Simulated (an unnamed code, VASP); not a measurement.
# Two plane-wave programs on Mg2Zn3O

```
Mg Zn O
1.0
     4.43121    0.00000    0.00000
    -2.21560    3.83754    0.00000
     0.00000    0.00000    5.57976
Mg Zn O
2 3 1
Direct
  0.33333 0.66667 0.00000
  0.66667 0.33333 0.00000
  0.67025 0.00000 0.50000
  0.00000 0.67025 0.50000
  0.32975 0.32975 0.50000
  0.00000 0.00000 0.00000
```

Alike in both runs: functional PBE; k mesh 4 × 4 × 3; occupations gaussian, width 0.2 eV; no spin polarisation.

The unnamed code relaxed the structure, and its values are those at the end. VASP's run is a single point on that final structure, the one shown.

|  | VASP | unnamed code |
| --- | --- | --- |
| version | VASP 6.6.1 | unnamed code |
| potentials or method | VASP PAW PBE potentials, release 64 (Mg_sv, Zn, O) | scalar-relativistic, plane waves, PAW |
| plane-wave cutoff (eV) | 840 | 420 |
| valence electrons in the cell | 62 | 62 |

|  | VASP | unnamed code | unnamed code less VASP |
| --- | --- | --- | --- |
| gap on the k mesh at the Fermi level (eV) | none | none | - |
| pressure (GPa) | -0.2 | -0.2 | -0.01 |
| rms of the force components (eV/Å) | 0.008 | 0.007 | -0.0004 |

A gap of «none» marks a metal or a gap that the smearing closes.

The k mesh is coarse, so the values compare programs but aren't converged.

Run times:

- unnamed code: 13 s of wall time on 1 thread of an Intel Xeon 6975P-C (Granite Rapids), started by `dft run input.yaml --threads 1 --pin off --max-ram 2560MiB --backend cpu --events-out ev --progress --plain --runs-dir out`.

Each time is that of a single run on a host shared with other jobs, which can slow it. The unnamed code's time covers its whole relaxation, of 8 steps. The unnamed code was a development build. These times show the scale of the cost.
